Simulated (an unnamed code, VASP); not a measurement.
**SnSe2 in VASP and in the unnamed code**

```
CELL_PARAMETERS angstrom
3.93107 0.00000 0.00000
-1.96554 3.40441 0.00000
0.00000 0.00000 30.06503
ATOMIC_POSITIONS crystal
Sn 0.00000 0.00000 0.29935
Se 0.33333 0.66667 0.35066
Se 0.66667 0.33333 0.24804
```

Change from the starting cell: hydrostatic strain +2.5%.

Alike in both runs: task single point; functional HSE06; k mesh 6 × 6 × 1; no spin polarisation.

|  | VASP | unnamed code |
| --- | --- | --- |
| version | VASP 6.6.1 | unnamed code |
| potentials or method | VASP PAW PBE potentials, release 64 (Sn_d, Se) | plane waves, PAW |
| plane-wave cutoff (eV) | 520 | 420 |
| occupations | gaussian, width 0.01 eV | fixed |
| valence electrons in the cell | 26 | 46 |

|  | VASP | unnamed code | unnamed code less VASP |
| --- | --- | --- | --- |
| gap on the k mesh at the Fermi level (eV) | 1.58 | 1.57 | -0.008 |
| rms of the force components (eV/Å) | 0.086 | 0.078 | -0.0075 |

Atom by atom the forces differ by 0.008 eV/Å (rms over components). VASP's potentials hold 26 valence electrons a cell and the unnamed code's 46, so a difference there can come from the potentials and not from the codes. The unnamed code's warnings: stress exchange threshold loose, stress scf threshold loose.

Cost of the runs:

|  | VASP | unnamed code |
| --- | --- | --- |
| wall time | not given | 125 s |
| run on | 1 core | 4 threads |
| processor | Intel Xeon Platinum 8559C (Emerald Rapids) | Intel Xeon 6975P-C (Granite Rapids) |
| launch command | `mpirun -np 1 vasp_std > vasp.out` | `dft run input.yaml --threads 4 --pin off --max-ram 5529MiB --backend cpu --events-out ev --progress --plain --runs-dir out` |

Each time is that of a single run on a host shared with other jobs, which can slow it. A time includes anything else that the run computed. The unnamed code was a development build. These times show the scale of the cost.
